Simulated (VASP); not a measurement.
Bi2Te3, 5 atoms in the cell. Symmetry: P-6m2, No. 187, hexagonal system. The conventional cell has a = 7.026 Å, b = 7.026 Å, c = 4.502 Å, α = 90.00°, β = 90.00°, γ = 120.00°. Bi (site symmetry -6m2) has 6 Te at 3.14 Å within 4.1 Å. Within 4.7 Å of Bi (site symmetry -6m2) lie 6 Te at 3.52 Å and 8 Bi at 4.50 to 4.64 Å. Te (site symmetry mm2) has 4 Bi at 3.14 to 3.52 Å and 4 Te at 3.24 to 3.79 Å within 4.1 Å. The cell was generated, and may not be a known phase.

* Program: VASP 6.6.1
* Task: relaxation of cell and atoms
* Functional: PBE
* Potentials or basis: VASP PAW PBE potentials, release 64 (Bi_d, Te)
* Cutoff: 600 eV
* k mesh: 6 × 6 × 8
* Occupations: gaussian, width 0.1 eV
* Spin: no spin polarisation
* Dipole correction: no
* Further INCAR settings: ALGO = Fast; EDIFF = 1e-06; IBRION = 2; EDIFFG = -0.01; NSW = 100; ISIF = 3

Potentials or basis: VASP PAW PBE potentials, release 64 (Bi_d, Te).

Command:

```console
$ cat potpaw_PBE.64/Bi_d/POTCAR potpaw_PBE.64/Te/POTCAR > POTCAR
$ mpirun -np 1 vasp_std > vasp.out
```

Hardware: 1 thread of Oxide Virtual Turin-like Processor (shared host).

Task: How long does it take, and how much memory?

Result: Wall time 16 min on 1 thread of Oxide Virtual Turin-like Processor, on a shared host, peak memory 0.46 GiB. Counts: scf iterations 76, k points 35, ion steps 10.
